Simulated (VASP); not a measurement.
Input of a VASP 6.6.1 run:

Contents of POSCAR:

```
Al
1.0
    0.0000000000      2.0073303554      2.0073303554
    2.0073303554      0.0000000000      2.0073303554
    2.0073303554      2.0073303554      0.0000000000
Al
1
Direct
    0.0000000000      0.0000000000      0.0000000000
```

File INCAR.step1:

```
SYSTEM = Al
PREC = Accurate ; ENCUT = 550
ISMEAR = 0 ; SIGMA = 0.05
LREAL = .FALSE. ; LASPH = .TRUE.
NELM = 120 ; NBANDS = 8
GGA = PE ; ALGO = Normal
EDIFF = 1E-5 ; LWAVE = .TRUE.
LCHARG = .FALSE. ; GGA_COMPAT = .FALSE.
```

The input INCAR.step2:

```
SYSTEM = Al
PREC = Accurate ; ENCUT = 550
EDIFF = 1E-6 ; ISMEAR = 0
SIGMA = 0.05 ; LREAL = .FALSE.
LASPH = .TRUE. ; NELM = 120
ALGO = Normal ; ISIF = 2
LWAVE = .FALSE. ; LCHARG = .FALSE.
METAGGA = R2SCAN ; LMIXTAU = .TRUE.
NBANDS = 8 ; ISTART = 1
GGA_COMPAT = .FALSE.
```

File KPOINTS:

```
Automatic mesh
0
G
  18 18 18
  0 0 0
```

Potentials or basis: VASP PAW PBE potentials, release 64 (Al).

The run is started by

```console
$ cat potpaw_PBE.64/Al/POTCAR > POTCAR
$ cp INCAR.step1 INCAR
$ mpirun -np 1 vasp_std > vasp.out
$ cp INCAR.step2 INCAR
$ mpirun -np 1 vasp_std > vasp.out
```

Problem. Estimate the pressure.

Solution. -1.8 GPa.

Problem. What does it give for the band gap on the k mesh?

Solution. Zero (an odd number of electrons rules out a gap without spin polarisation).

Caveat: the PAW data sets were made with another functional, which shifts forces and pressure a little.

Run time: the r2SCAN single point behind this took 60 s on one MPI rank of Intel Xeon (Emerald Rapids). The host was shared with other jobs.
